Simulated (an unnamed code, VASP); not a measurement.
## Si2Ni in VASP and in the unnamed code

```
CELL_PARAMETERS angstrom
0.00000 2.69314 2.69314
2.69314 0.00000 2.69314
2.69314 2.69314 0.00000
ATOMIC_POSITIONS crystal
Si 0.25000 0.25000 0.25000
Si 0.75000 0.75000 0.75000
Ni 0.00000 0.00000 0.00000
```

Alike in both runs: functional r2SCAN; k mesh 14 × 14 × 14; occupations gaussian, width 0.1 eV; no spin polarisation.

The unnamed code relaxed the structure, and its values are those at the end. VASP's run is a single point on that final structure, the one shown.

|  | VASP | unnamed code |
| --- | --- | --- |
| version | VASP 6.6.1 | unnamed code |
| potentials or method | VASP PAW PBE potentials, release 64 (Si, Ni) | scalar-relativistic, plane waves, PAW |
| plane-wave cutoff (eV) | 660 | 500 |
| valence electrons in the cell | 18 | 26 |

The unnamed code gave:

- gap on the k mesh at the Fermi level (eV): none
- pressure (GPa): 0.0

Question: Which values does VASP return?

Answer: gap on the k mesh at the Fermi level (eV): none; pressure (GPa): -0.2.

VASP's potentials were made for PBE, not for r2SCAN. A gap of «none» marks a metal or a gap that the smearing closes. The functional is the same, so the differences come from potentials, cutoffs and numerics. VASP's potentials hold 18 valence electrons a cell and the unnamed code's 26, so a difference there can come from the potentials and not from the codes.

Run times:

|  | VASP | unnamed code |
| --- | --- | --- |
| wall time | not given | 41 s |
| run on | 1 core | 1 thread |
| processor | virtual AMD Turin | Intel Xeon Platinum 8259CL (Skylake/Cascade Lake) |
| launch command | `mpirun -np 1 vasp_std > vasp.out` | `dft run input.yaml --threads 1 --pin off --max-ram 2560MiB --backend cpu --events-out ev --progress --plain --runs-dir out` |

Each time is that of a single run on a host shared with other jobs, which can slow it. The unnamed code's time covers its whole relaxation, of 5 steps. The unnamed code was a development build.
